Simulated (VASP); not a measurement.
## SnH2: relaxation of cell and atoms with PBE

Crystal: SnH2.

```
Sn H
1.0
    -1.94867    1.94867    2.53374
     1.94867   -1.94867    2.53374
     1.94867    1.94867   -2.53374
Sn H
1 2
Direct
  0.00000 0.00000 0.00000
  0.75000 0.25000 0.50000
  0.25000 0.75000 0.50000
```

```json
{
  "Program": "VASP 6.6.1",
  "Task": "relaxation of cell and atoms",
  "Functional": "PBE",
  "Potentials or basis": "VASP PAW PBE potentials, release 64 (Sn_d, H)",
  "Cutoff": "600 eV",
  "k mesh": "16 × 16 × 16",
  "Occupations": "gaussian, width 0.1 eV",
  "Spin": "no spin polarisation",
  "Dipole correction": "no",
  "Further INCAR settings": "ALGO = Normal; EDIFF = 1e-07; IBRION = 2; EDIFFG = -0.01; NSW = 80; ISIF = 3"
}
```

* Relaxed volume: 13.01 Å³/atom
* Relaxed cell: a = 3.808 Å, b = 3.808 Å, c = 3.808 Å, α = 120.05°, β = 120.05°, γ = 89.91°
* Space group after relaxing (to 0.1 Å): Fm-3m (No. 225)
* Energy gained by relaxing: 2.2 meV/atom
* Ionic steps: 10
* Pressure after relaxing: 0.0 GPa
* Band gap on the k mesh: zero (bands 8 and 9 overlap by 5.16 eV)

The path:
```
step  energy change (eV)  largest force (eV/Å)  pressure (GPa)  volume (Å³)
   1              0.0000                0.0000            0.22        38.49
   2             -0.0004                0.0000            0.12        38.58
   3             -0.0015                0.0000           -0.10        38.88
   4             -0.0022                0.0000           -0.62        39.47
   5             -0.0025                0.0000           -0.62        39.48
   6             -0.0031                0.0000           -0.63        39.51
   7             -0.0042                0.0000           -0.67        39.57
   8             -0.0049                0.0000           -0.75        39.67
   9             -0.0062                0.0000           -0.37        39.31
  10             -0.0066                0.0000           -0.05        39.02
```

Final structure:
```yaml
crystal:
  lattice:
    - [-1.90266, 1.90266, 2.69477]
    - [1.90266, -1.90266, 2.69477]
    - [1.90266, 1.90266, -2.69477]
  atoms:
    - { symbol: Sn, position: [0.00000, 0.00000, 0.00000] }
    - { symbol: H, position: [0.75000, 0.25000, 0.50000] }
    - { symbol: H, position: [0.25000, 0.75000, 0.50000] }
```

Levels at points of the mesh, in eV from the Fermi level:
```csv
k point,band 6,band 7,band 8,band 9,band 10,band 11
"(0.00, 0.00, 0.00)",-11.34,-0.98,4.29,4.30,4.30,4.69
"(0.50, 0.00, 0.00)",-8.26,-6.45,0.35,2.81,2.83,3.87
"(0.50, 0.50, 0.00)",-6.59,-6.19,-2.61,0.38,0.38,3.83
"(0.50, 0.50, 0.50)",-6.61,-6.20,-2.60,0.39,0.39,3.85
```

Run time: 29 min on 1 thread of Intel Xeon 8259CL, on a shared host, peak memory 0.36 GiB.

Caveat: spin-orbit coupling is left out, which moves the levels of the heavy elements. Zero-point motion and thermal expansion aren't in these numbers.
